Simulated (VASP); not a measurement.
## Ba3Ti3O11: single point with PBE

System: Ba3Ti3O11, a slab with vacuum.

```
O Ba Ti
1.0
     4.05977    0.00000    0.00000
     0.04304    5.75642    0.00000
     0.00000    0.00000   23.65004
O Ba Ti
11 3 3
Direct
  0.50551 0.24676 0.32786
  0.50538 0.76507 0.32768
  0.00592 0.00549 0.38576
  0.50757 0.75100 0.44299
  0.50734 0.26025 0.44304
  0.01297 0.50612 0.50000
  0.50733 0.26025 0.55696
  0.50757 0.75100 0.55700
  0.00592 0.00548 0.61424
  0.50538 0.76506 0.67232
  0.50551 0.24675 0.67214
  0.00498 0.50583 0.35931
  0.00217 0.00583 0.50000
  0.00498 0.50582 0.64069
  0.50589 0.00556 0.37560
  0.48680 0.50592 0.50000
  0.50589 0.00555 0.62440
```

| Property | Result |
| --- | --- |
| Program | VASP 6.6.1 |
| Task | single point |
| Functional | PBE |
| Potentials or basis | VASP PAW PBE potentials, release 64 (O, Ba_sv, Ti_sv) |
| Cutoff | 520 eV |
| k mesh | 7 × 5 × 1 |
| Occupations | gaussian, width 0.05 eV |
| Spin | no spin polarisation |

The largest force is 0.144 eV/Å and the band gap on the k mesh is zero (bands 66 and 67 overlap by 0.26 eV).

Forces on the atoms (eV/Å):
```
O    0.006 -0.042 -0.137
O   -0.007  0.041 -0.135
O    0.003  0.001 -0.051
O    0.001 -0.005 -0.058
O   -0.003  0.006 -0.057
O   -0.028 -0.002  0.000
O   -0.003  0.006  0.057
O    0.001 -0.005  0.058
O    0.003  0.001  0.051
O   -0.007  0.041  0.135
O    0.006 -0.042  0.137
Ba  -0.001  0.000  0.073
Ba   0.013  0.003  0.000
Ba  -0.001  0.000 -0.073
Ti  -0.002  0.000  0.107
Ti   0.022 -0.003  0.000
Ti  -0.002  0.000 -0.107
```

Levels at points of the mesh, in eV from the Fermi level:
```tsv
k point	band 62	band 63	band 64	band 65	band 66	band 67	band 68	band 69	band 70	band 71
(0.00, 0.00, 0.00)	-0.52	-0.46	-0.18	-0.03	0.01	0.10	0.30	3.32	3.38	3.52
```

Wall time 77 min on 1 thread of Oxide Virtual Turin-like Processor, on a shared host, peak memory 0.95 GiB.

Caveat: spin-orbit coupling is left out, which moves the levels of the heavy elements; semilocal functionals often make such compounds metallic where correlation or magnetic order opens a gap, which also shifts bond lengths.
